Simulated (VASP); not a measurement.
# BaTiO3 (R3m) in VASP: further runs

The runs below take BaTiO3 through single point, with r2SCAN.

Program: VASP 6.6.1. These are calculated values, not measurements. Logs are shortened: lines on timing, memory, paths and dates and some standing lists are left out, and cuts for length are marked.

### 1 The cell of the first run

Symmetry: R3m, No. 160, trigonal system. Conventional cell: a = 5.755 Å, b = 5.755 Å, c = 7.087 Å, α = 90.00°, β = 90.00°, γ = 120.00°. Ba (site symmetry 3m) has 12 O at 2.80 to 2.99 Å and 8 Ti at 3.43 to 3.65 Å within 3.7 Å. Within 2.5 Å of Ti (site symmetry 3m) lie 6 O at 1.86 to 2.23 Å. O (site symmetry m) has 2 Ti at 1.86 to 2.23 Å within 2.5 Å.

### 2 Single point, r2SCAN

The input, POSCAR:

```
BaTiO3
1.0
    2.8776109874      1.6613894798      2.3622518688
   -2.8776109874      1.6613894798      2.3622518688
    0.0000000000     -3.3227789547      2.3622518723
Ba Ti O
1 1 3
Direct
   -0.0056201234     -0.0056201234     -0.0056201234
    0.4787925941      0.4787925941      0.4787925941
    0.5107330217      0.5107330217      0.0245614760
    0.0245614760      0.5107330217      0.5107330217
    0.5107330217      0.0245614760      0.5107330217
```

The input, INCAR.step1:

```
PREC = Accurate
ENCUT = 520
ISMEAR = -1
SIGMA = 0.02
LREAL = F
LASPH = T
NELM = 60
NBANDS = 28
GGA = PE
ALGO = Normal
EDIFF = 1E-4
LWAVE = T
LCHARG = F
```

The input, INCAR.step2:

```
PREC = Accurate
ENCUT = 520
EDIFF = 1E-6
ISMEAR = -1
SIGMA = 0.02
LREAL = F
LASPH = T
NELM = 60
ALGO = Normal
ISIF = 2
LWAVE = F
LCHARG = T
METAGGA = R2SCAN
LMIXTAU = T
LELF = T
LVHAR = T
NBANDS = 28
ISTART = 1
```

The input, KPOINTS:

```
regular mesh
0
Gamma
  8 8 8
```

Potentials or basis: VASP PAW PBE potentials, release 64 (Ba_sv, Ti_sv, O).

The run is started by

```bash
cat potpaw_PBE.64/Ba_sv/POTCAR potpaw_PBE.64/Ti_sv/POTCAR potpaw_PBE.64/O/POTCAR > POTCAR
cp INCAR.step1 INCAR
mpirun -np 1 vasp_std > vasp.out
cp INCAR.step2 INCAR
mpirun -np 1 vasp_std > vasp.out
```

OUTCAR:

```text
PREC = Accurate
   ENCUT = 520
   EDIFF = 1E-6
   ISMEAR = -1
   LREAL = F
   LASPH = T
   NELM = 60
   ISIF = 2
   METAGGA = R2SCAN
   ISTART = 1

 ion  position               nearest neighbor table
   1  0.994  0.994  0.994-   3 2.80   4 2.80   5 2.80   4 2.88   5 2.88   5 2.88   4 2.88   3 2.88
                             3 2.88   3 2.99   4 2.99   5 2.99   2 3.43   2 3.49   2 3.49   2 3.49
   2  0.479  0.479  0.479-   3 1.86   4 1.86   5 1.86   3 2.23   4 2.23   5 2.23   1 3.43   1 3.49
                             1 3.49   1 3.49   1 3.56   1 3.56   1 3.56   1 3.65
   3  0.511  0.511  0.025-   2 1.86   2 2.23   1 2.80   1 2.88   1 2.88   1 2.99
   4  0.025  0.511  0.511-   2 1.86   2 2.23   1 2.80   1 2.88   1 2.88   1 2.99
   5  0.511  0.025  0.511-   2 1.86   2 2.23   1 2.80   1 2.88   1 2.88   1 2.99

  LATTYP: Found a trigonal (rhomboedric) cell.
 ALAT       =     4.0768975815
 COS(alpha) =     0.0035980725

  Lattice vectors:

 A1 = (   2.8776109874,   1.6613894798,   2.3622518688)
 A2 = (  -2.8776109874,   1.6613894798,   2.3622518688)
 A3 = (   0.0000000000,  -3.3227789547,   2.3622518723)

Analysis of symmetry for initial positions (statically):
=====================================================================
 Subroutine PRICEL returns:
 Original cell was already a primitive cell.

 Routine SETGRP: Setting up the symmetry group for a
 trigonal (rhombohedral) supercell.

 Subroutine GETGRP returns: Found  6 space group operations
 (whereof  6 operations were pure point group operations)
 out of a pool of 12 trial point group operations.

The static configuration has the point symmetry C_3v.

Analysis of symmetry for dynamics (positions and initial velocities):
=====================================================================
 Subroutine PRICEL returns:
 Original cell was already a primitive cell.

 Routine SETGRP: Setting up the symmetry group for a
 trigonal (rhombohedral) supercell.

 Subroutine GETGRP returns: Found  6 space group operations
 (whereof  6 operations were pure point group operations)
 out of a pool of 12 trial point group operations.

The dynamic configuration has the point symmetry C_3v.

 Subroutine INISYM returns: Found  6 space group operations
 (whereof  6 operations are pure point group operations),
 and found     1 'primitive' translations

----------------------------------------------------------------------------------------

                                     Primitive cell

  volume of cell :      67.7612

  direct lattice vectors                    reciprocal lattice vectors
     2.877610987  1.661389480  2.362251869     0.173755244  0.100317637  0.141108295
    -2.877610987  1.661389480  2.362251869    -0.173755244  0.100317637  0.141108295
     0.000000000 -3.322778955  2.362251872     0.000000000 -0.200635274  0.141108295

  length of vectors
     4.076897582  4.076897582  4.076897581     0.245287717  0.245287717  0.245287717

  position of ions in fractional coordinates (direct lattice)
     0.994379877  0.994379877  0.994379877
     0.478792594  0.478792594  0.478792594
     0.510733022  0.510733022  0.024561476
     0.024561476  0.510733022  0.510733022
     0.510733022  0.024561476  0.510733022

  ion indices of the primitive-cell ions
   primitive index   ion index
                 1           1
                 2           2
                 3           3
                 4           4
                 5           5

----------------------------------------------------------------------------------------

 KPOINTS: regular mesh

Automatic generation of k-mesh.
 Grid dimensions read from file:
 generate k-points for:    8    8    8

 Generating k-lattice:

  Cartesian coordinates                     Fractional coordinates (reciprocal lattice)
     0.021719406  0.012539705  0.017638537     0.125000000  0.000000000  0.000000000
    -0.021719406  0.012539705  0.017638537     0.000000000  0.125000000  0.000000000
     0.000000000 -0.025079409  0.017638537     0.000000000  0.000000000  0.125000000

  Length of vectors
     0.030660965  0.030660965  0.030660965

  Shift w.r.t. Gamma in fractional coordinates (k-lattice)
     0.000000000  0.000000000  0.000000000

 Subroutine IBZKPT returns following result:
 ===========================================

 Found     65 irreducible k-points:

 Following reciprocal coordinates:
            Coordinates               Weight
  0.000000  0.000000  0.000000      1.000000
  0.125000 -0.000000  0.000000      6.000000
  0.250000 -0.000000  0.000000      6.000000
  0.375000  0.000000  0.000000      6.000000
  0.500000 -0.000000  0.000000      3.000000
  0.125000  0.125000  0.000000      6.000000
[... 16 lines left out ...]
  0.250000  0.125000  0.125000      6.000000
  0.375000  0.125000  0.125000      6.000000
 [... further k-points ...]
   k-points           NKPTS =     65   k-points in BZ     NKDIM =     65   number of bands    NBANDS=     28
   number of dos      NEDOS =    301   number of ions     NIONS =      5
   total plane-waves  NPLWV =  27000
   dimension x,y,z NGX =    30 NGY =   30 NGZ =   30
   dimension x,y,z NGXF=    60 NGYF=   60 NGZF=   60
   ions per type =               1   1   3
   NGX,Y,Z   is equivalent  to a cutoff of  12.23, 12.23, 12.23 a.u.
   NGXF,Y,Z  is equivalent  to a cutoff of  24.47, 24.47, 24.47 a.u.
 SYSTEM =  unknown system
   PREC   = accura    normal or accurate (medium, high low for compatibility)
   ISTART =      1    job   : 0-new  1-cont  2-samecut
   ICHARG =      0    charge: 1-file 2-atom 10-const
   ISPIN  =      1    spin polarized calculation?
   LNONCOLLINEAR =      F non collinear calculations
   LSORBIT =      F    spin-orbit coupling
   LASPH  =      T    aspherical Exc in radial PAW
   ENCUT  =  520.0 eV  38.22 Ry    6.18 a.u.   7.58  7.58  7.58*2*pi/ulx,y,z
   NELM   =     60;   NELMIN=  2; NELMDL=  0     # of ELM steps
   EDIFF  = 0.1E-05   stopping-criterion for ELM
   LREAL  =      F    real-space projection
   EDIFFG = 0.1E-04   stopping-criterion for IOM
   NSW    =      0    number of steps for IOM
   IBRION =     -1    ionic relax: 0-MD 1-quasi-New 2-CG
   NFREE  =      0    steps in history (QN), initial steepest desc. (CG)
   ISIF   =      2    stress and relaxation
   ISYM   =      2    0-nonsym 1-usesym 2-fastsym
   POTIM  = 0.5000    time-step for ionic-motion
   TEBEG  =    0.0;   TEEND  =   0.0 temperature during run
   PSTRESS=    0.0 pullay stress
   NELECT =      40.0000    total number of electrons
   NUPDOWN=      -1.0000    fix difference up-down
   EMIN   =  10.00;   EMAX   =-10.00  energy-range for DOS
   EFERMI =   0.00;   METHOD = LEGACY
   ISMEAR =    -1;   SIGMA  =   0.02  broadening in eV -4-tet -1-fermi 0-gaus
   EFERMI_NEDOS =   21; number of points for ismear=-14 and -15
   IALGO  =     38    algorithm
   IMIX   =      4    mixing-type and parameters
     AMIX     =   0.40;   BMIX     =  1.00
     AMIX_MAG =   1.60;   BMIX_MAG =  1.00
  volume/ion in A,a.u.               =      13.55        91.46
  Fermi-wavevector in a.u.,A,eV,Ry     =   1.373308  2.595175 25.660232  1.885974
  Thomas-Fermi vector in A             =   2.498836
   LORBIT       =      0    0 simple, 1 ext, 2 COOP (PROOUT), +10 PAW based schemes
   METAGGA = R2SCAN    functional components
   LHFCALC =     F    Hartree Fock is set to
   AEXX    =    0.0000 exact exchange contribution
   IVDW    =     0    specifies the selected vdW correction
   LEPSILON=     F    determine dielectric tensor
   LRPA    =     F    only Hartree local field effects (RPA)
 non-spin polarized calculation
  energy-cutoff  :      520.00
  volume of cell :       67.76
 maximum number of plane-waves:      1856
   NGX = 15   NGY = 15   NGZ = 15

 number of electron      40.0000016 magnetization

 Free energy of the ion-electron system (eV)
  ---------------------------------------------------
  ext. energy  EPLUGINS =         0.00000000
  ---------------------------------------------------
  free energy    TOTEN  =       -74.25341919 eV

  energy without entropy =      -74.25341919  energy(sigma->0) =      -74.25341919

 E-fermi :   3.5034     XC(G=0): -11.5725

 val. band max:        3.0189505956   @ k =   0.5000   0.5000   0.5000
 cond. band min:       6.0803651880   @ k =   0.1250  -0.0000   0.0000
 fundamental gap:      3.0614145924
 Fermi energy:         3.5034380178

 k-point     1 :       0.0000    0.0000    0.0000
  band No.  band energies     occupation
      1     -55.4553      2.00000
      2     -30.6633      2.00000
      3     -30.6598      2.00000
      4     -30.6598      2.00000
      5     -22.5772      2.00000
      6     -14.6188      2.00000
[... 20 lines left out ...]
     27       8.6037      0.00000
     28      10.6794      0.00000

 k-point     2 :       0.1250   -0.0000    0.0000
  band No.  band energies     occupation
      1     -55.4551      2.00000
      2     -30.6681      2.00000
      3     -30.6614      2.00000
      4     -30.6595      2.00000
      5     -22.5637      2.00000
      6     -14.6194      2.00000
[... 20 lines left out ...]
     27       8.8898      0.00000
     28      11.0436      0.00000

 k-point     3 :       0.2500   -0.0000    0.0000
  band No.  band energies     occupation
      1     -55.4548      2.00000
      2     -30.6838      2.00000
      3     -30.6612      2.00000
      4     -30.6590      2.00000
      5     -22.5305      2.00000
      6     -14.6546      2.00000
[... 20 lines left out ...]
     27       9.6419      0.00000
     28      11.9292      0.00000

 k-point     4 :       0.3750    0.0000    0.0000
  band No.  band energies     occupation
      1     -55.4545      2.00000
      2     -30.6997      2.00000
      3     -30.6607      2.00000
      4     -30.6584      2.00000
      5     -22.4969      2.00000
      6     -14.7240      2.00000
[... 20 lines left out ...]
     27      10.5418      0.00000
     28      11.7904      0.00000

 k-point     5 :       0.5000   -0.0000    0.0000
  band No.  band energies     occupation
      1     -55.4544      2.00000
      2     -30.7063      2.00000
      3     -30.6604      2.00000
      4     -30.6582      2.00000
      5     -22.4828      2.00000
      6     -14.7588      2.00000
[... 20 lines left out ...]
     27      10.9804      0.00000
     28      11.7552      0.00000

 k-point     6 :       0.1250    0.1250    0.0000
  band No.  band energies     occupation
      1     -55.4550      2.00000
      2     -30.6690      2.00000
      3     -30.6661      2.00000
      4     -30.6601      2.00000
      5     -22.5509      2.00000
      6     -14.6091      2.00000
[... 463 lines left out ...]
      5     -22.4209      2.00000
      6     -14.2767      2.00000
[... 20 lines left out ...]
     27      11.5439      0.00000
     28      13.1180      0.00000

 k-point    22 :       0.1250    0.1250    0.1250
  band No.  band energies     occupation
      1     -55.4549      2.00000
      2     -30.6696      2.00000
      3     -30.6659      2.00000
      4     -30.6659      2.00000
      5     -22.5389      2.00000
      6     -14.5909      2.00000
[... 20 lines left out ...]
     27       9.3985      0.00000
     28      11.3806      0.00000

 k-point    23 :       0.2500    0.1250    0.1250
  band No.  band energies     occupation
      1     -55.4546      2.00000
      2     -30.6833      2.00000
      3     -30.6675      2.00000
      4     -30.6653      2.00000
      5     -22.5090      2.00000
      6     -14.5814      2.00000
[... 20 lines left out ...]
     27      10.1184      0.00000
     28      11.7384      0.00000

 k-point    24 :       0.3750    0.1250    0.1250
  band No.  band energies     occupation
      1     -55.4543      2.00000
      2     -30.6990      2.00000
      3     -30.6670      2.00000
      4     -30.6647      2.00000
      5     -22.4783      2.00000
      6     -14.6142      2.00000
[... 20 lines left out ...]
     27      10.9748      0.00000
     28      12.1138      0.00000

 [... further k-points ...]

------------------------ aborting loop because EDIFF is reached ----------------------------------------

  FORCE on cell =-STRESS in cart. coord.  units (eV):
  Direction    XX          YY          ZZ          XY          YZ          ZX
  --------------------------------------------------------------------------------------
  -------------------------------------------------------------------------------------
  Total       -1.0742057     -1.0742057     -0.8285063     -0.0000000      0.0000000     -0.0000000
  in kB      -25.3990257    -25.3990257    -19.5895933     -0.0000000      0.0000000     -0.0000000
  external PRESSURE =     -23.4625482 kB  Pullay stress =       0.0000000 kB

 VOLUME and BASIS-vectors are now :
 -----------------------------------------------------------------------------
  energy-cutoff  :      520.00
  volume of cell :       67.76
      direct lattice vectors                 reciprocal lattice vectors
     2.877610987  1.661389480  2.362251869     0.173755244  0.100317637  0.141108295
    -2.877610987  1.661389480  2.362251869    -0.173755244  0.100317637  0.141108295
     0.000000000 -3.322778955  2.362251872     0.000000000 -0.200635274  0.141108295

 POSITION                                       TOTAL-FORCE (eV/Angst)
 -----------------------------------------------------------------------------------
      0.00000      0.00000      7.04693         0.000000      0.000000      0.031428
      0.00000      0.00000      3.39309         0.000000      0.000000      0.189595
      0.00000      1.61544      2.47098         0.000000      0.083928     -0.073674
     -1.39901     -0.80772      2.47098        -0.072684     -0.041964     -0.073674
      1.39901     -0.80772      2.47098         0.072684     -0.041964     -0.073674
 -----------------------------------------------------------------------------------
    total drift:                                0.000000      0.000007     -0.007095

  FREE ENERGIE OF THE ION-ELECTRON SYSTEM (eV)
  ---------------------------------------------------
  free  energy   TOTEN  =       -74.2534191945 eV

  energy  without entropy=      -74.2534191945  energy(sigma->0) =      -74.25341919
```

Run time: 3.7 min. Hardware: 1 thread of AMD EPYC 9R45 (Zen 5), shared host; peak memory 0.22 GiB.

What came out:

```
Free energy            : -74.2534 eV
Pressure               : -2.3 GPa
Largest force          : 0.190 eV/Å
Band gap on the k mesh : 3.06 eV (least direct gap 3.57 eV)
```

Forces on the atoms (eV/Å):
```
Ba   0.000  0.000  0.031
Ti   0.000  0.000  0.190
O    0.000  0.084 -0.074
O   -0.073 -0.042 -0.074
O    0.073 -0.042 -0.074
```

Stress tensor (GPa, compression positive):
```
-2.54  0.00  0.00
 0.00 -2.54  0.00
 0.00  0.00 -1.96
```

Caveat: the PAW data sets were made with another functional, which shifts forces and pressure a little; spin-orbit coupling is left out, which moves the levels of the heavy elements. r2SCAN opens gaps a little over a GGA but as a rule still falls short of measured ones.

### 3 Single point, r2SCAN

This run uses another cell than the first one, of 13.81 Å³/atom.

The input, POSCAR:

```
BaTiO3
1.0
    2.8959402102      1.6719718599      2.3772984600
   -2.8959402102      1.6719718599      2.3772984600
    0.0000000000     -3.3439437198      2.3772984600
Ba Ti O
1 1 3
Direct
   -0.0069145208     -0.0069145208     -0.0069145208
    0.4767278447      0.4767278447      0.4767278447
    0.5111762751      0.5111762751      0.0270341159
    0.0270341159      0.5111762751      0.5111762751
    0.5111762751      0.0270341159      0.5111762751
```

The input, INCAR.step1:

```
SYSTEM = BaTiO3
ALGO     = Normal         ! electronic algorithm
EDIFF    = 1E-4           ! SCF threshold, eV
ENCUT    = 520            ! plane-wave cutoff, eV
GGA      = PE             ! functional
ISMEAR   = -1             ! smearing method
LASPH    = .True.         ! aspherical terms in the spheres
LCHARG   = .False.        ! write CHGCAR
LREAL    = .False.        ! projectors in reciprocal space
LWAVE    = .True.         ! write WAVECAR
NBANDS   = 28             ! bands
NELM     = 80             ! most SCF steps
PREC     = Accurate       ! precision mode
SIGMA    = 0.02           ! smearing width, eV
```

The input, INCAR.step2:

```
SYSTEM = BaTiO3
ALGO     = Normal         ! electronic algorithm
EDIFF    = 1E-6           ! SCF threshold, eV
ENCUT    = 520            ! plane-wave cutoff, eV
ISIF     = 2              ! what is computed and relaxed
ISMEAR   = -1             ! smearing method
ISTART   = 1            
LASPH    = .True.         ! aspherical terms in the spheres
LCHARG   = .False.        ! write CHGCAR
LMIXTAU  = .True.       
LREAL    = .False.        ! projectors in reciprocal space
LWAVE    = .False.        ! write WAVECAR
METAGGA  = R2SCAN         ! meta-GGA
NBANDS   = 28             ! bands
NELM     = 80             ! most SCF steps
PREC     = Accurate       ! precision mode
SIGMA    = 0.02           ! smearing width, eV
```

The input, KPOINTS:

```
k-points
0
Gamma
  8 8 8
  0 0 0
```

Potentials or basis: VASP PAW PBE potentials, release 64 (Ba_sv, Ti_sv, O).

The run is started by

```bash
cat potpaw_PBE.64/Ba_sv/POTCAR potpaw_PBE.64/Ti_sv/POTCAR potpaw_PBE.64/O/POTCAR > POTCAR
cp INCAR.step1 INCAR
mpirun -np 1 vasp_std > vasp.out
cp INCAR.step2 INCAR
mpirun -np 1 vasp_std > vasp.out
```

It took 3.9 min on 1 thread of AMD EPYC 9R45 (Zen 5), shared host; peak memory 0.24 GiB.

Results (log left out):

```yaml
Free_energy: -74.2226 eV
Pressure: -4.0 GPa
Largest_force: 0.201 eV/Å
Band_gap_on_the_k_mesh: 3.14 eV (least direct gap 3.68 eV)
```

Forces in eV/Å, atoms in the order of the input:
```
Ba   0.000  0.000  0.032
Ti   0.000  0.000  0.201
O    0.000  0.085 -0.078
O   -0.074 -0.043 -0.078
O    0.074 -0.043 -0.078
```

Stress tensor (GPa, compression positive):
```
-4.31  0.00  0.00
 0.00 -4.31  0.00
 0.00  0.00 -3.38
```

Levels at points of the mesh, in eV from the valence-band top:
| k point | band 16 | band 17 | band 18 | band 19 | band 20 | band 21 | band 22 | band 23 | band 24 | band 25 |
| --- | --- | --- | --- | --- | --- | --- | --- | --- | --- | --- |
| (0.00, 0.00, 0.00) | -1.42 | -0.97 | -0.80 | -0.68 | -0.68 | 3.19 | 3.19 | 3.34 | 4.91 | 4.91 |
| (0.50, 0.00, 0.00) | -2.03 | -1.57 | -1.44 | -1.13 | -0.97 | 3.32 | 4.12 | 4.31 | 4.87 | 6.21 |
| (0.50, 0.50, 0.00) | -2.51 | -1.61 | -0.94 | -0.85 | -0.09 | 4.20 | 4.27 | 4.55 | 5.22 | 7.77 |
| (0.50, 0.50, 0.50) | -2.42 | -2.32 | -0.05 | -0.05 | 0.00 | 4.48 | 4.79 | 4.79 | 6.86 | 6.86 |

Caveat: the cell stands under tension; the PAW data sets were made with another functional, which shifts forces and pressure a little; spin-orbit coupling is left out, which moves the levels of the heavy elements.
